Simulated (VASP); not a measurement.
Input of a VASP 6.6.1 run:

File INCAR:

```
ALGO     = Normal         # electronic algorithm
EDIFF    = 1E-6           # SCF threshold, eV
ENCUT    = 520            # plane-wave cutoff, eV
GGA      = RP             # functional
ISIF     = 2              # what is computed and relaxed
ISMEAR   = -1             # smearing method
LASPH    = True           # aspherical terms in the spheres
LCHARG   = False          # write CHGCAR
LREAL    = False          # projectors in reciprocal space
LWAVE    = False          # write WAVECAR
NBANDS   = 26             # bands
NELM     = 60             # most SCF steps
PREC     = Accurate       # precision mode
SIGMA    = 0.1            # smearing width, eV
```

The input KPOINTS:

```
k-points
0
Gamma
  10 10 14
```

The input POSCAR:

```
Mn
1.0
    3.8807551971      0.0000000000      0.0000000000
   -1.9403775985      3.3608325866      0.0000000000
    0.0000000000      0.0000000000      2.4325492413
Mn
3
Direct
    1.0000000000      1.0000000000      0.0000000000
    0.3333333333      0.6666666667      0.5000000000
    0.6666666667      0.3333333333      0.5000000000
```

Potentials or basis: VASP PAW PBE potentials, release 64 (Mn_pv).

Launch:

```console
$ cat potpaw_PBE.64/Mn_pv/POTCAR > POTCAR
$ mpirun -np 1 vasp_std > vasp.out
```

Q: Predict the pressure.

A: 11.6 GPa.

Stress tensor (GPa, compression positive):
```
11.94  0.00  0.00
 0.00 11.94  0.00
 0.00  0.00 11.01
```

Caveat: the PAW data sets were made with another functional, which shifts forces and pressure a little; the run has no spin polarisation. Spin polarisation is off, so any magnetic state and its effect on volume and gap are missing.

The RPBE single point behind this (3 atoms in its input) needed 2 min on one MPI rank of Intel Xeon 6975P-C. The host was shared with other jobs, which can slow a run.
